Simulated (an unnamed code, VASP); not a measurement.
**Cd in VASP and in the unnamed code**

INCAR

```
ALGO = Normal
EDIFF = 1E-7
EDIFFG = -0.01
ENCUT = 630
GGA = CA
GGA_COMPAT = False
IBRION = 2
ISIF = 3
ISMEAR = -1
LASPH = True
LCHARG = False
LREAL = False
LWAVE = False
NELM = 120
NELMIN = 4
NSW = 80
PREC = Accurate
SIGMA = 0.1
```

The input KPOINTS:

```
k-points
0
Gamma
  5 5 5
```

Contents of POSCAR:

```
Cd
1.0
    5.5686472891      0.0000000000      0.0000000000
    0.0000000000      5.5686472891      0.0000000000
    0.0000000000      0.0000000000      5.5686472891
Cd
8
Direct
    0.0000000000      0.0000000000      0.0000000000
    0.5000000000      0.5000000000      0.5000000000
    0.2500000000      0.0000000000      0.5000000000
    0.7500000000      0.0000000000      0.5000000000
    0.5000000000      0.2500000000      0.0000000000
    0.5000000000      0.7500000000      0.0000000000
    0.0000000000      0.5000000000      0.2500000000
    0.0000000000      0.5000000000      0.7500000000
```

Input for the unnamed code:

```yaml
crystal:
  lattice:
    - [5.5686472891, 0.0, 0.0]
    - [0.0, 5.5686472891, 0.0]
    - [0.0, 0.0, 5.5686472891]
  atoms:
    - { symbol: Cd, position: [0.0, 0.0, 0.0] }
    - { symbol: Cd, position: [0.5, 0.5, 0.5] }
    - { symbol: Cd, position: [0.25, 0.0, 0.5] }
    - { symbol: Cd, position: [0.75, 0.0, 0.5] }
    - { symbol: Cd, position: [0.5, 0.25, 0.0] }
    - { symbol: Cd, position: [0.5, 0.75, 0.0] }
    - { symbol: Cd, position: [0.0, 0.5, 0.25] }
    - { symbol: Cd, position: [0.0, 0.5, 0.75] }
hamiltonian:
  xc: lda
  pseudopotentials:
    kind: paw
    paw:
      Cd: "pseudopotentials/Cd.paw"
basis:
  ecutwfc: 420
  fft_grid_basis: typed
kpoints:
  mp_grid: { grid: [5, 5, 5], shift: [0, 0, 0] }
magnetization:
  spin_polarized: false
scf:
  occupations: { method: fermi_dirac, width: 0.1 }
relax:
  max_steps: 60
  f_tol: 0.01
  cell: {}
```

Alike in both runs: task relaxation of cell and atoms; functional LDA; k mesh 5 × 5 × 5; occupations fermi-dirac, width 0.1 eV; no spin polarisation.

|  | VASP | unnamed code |
| --- | --- | --- |
| version | VASP 6.6.1 | unnamed code |
| potentials or method | VASP PAW LDA potentials, release 64 (Cd_sv_GW) | plane waves (420 eV) with PAW, scalar-relativistic |
| plane-wave cutoff (eV) | 630 | 420 |
| valence electrons in the cell | 160 | 160 |

VASP gave:

```
relaxed volume (Å³/atom)                                                      : 20.26
relaxed length of the cell vector where the two differ most in proportion (Å) : 5.453
```

Which values does the unnamed code return?

Relaxed volume (Å³/atom): 20.21; relaxed length of the cell vector where the two differ most in proportion (Å): 5.448.

The unnamed code warns that its potentials were made for another functional, while VASP's fit it. LDA's correlation is that of Perdew and Zunger in VASP and of Perdew and Wang (1992) in the unnamed code.
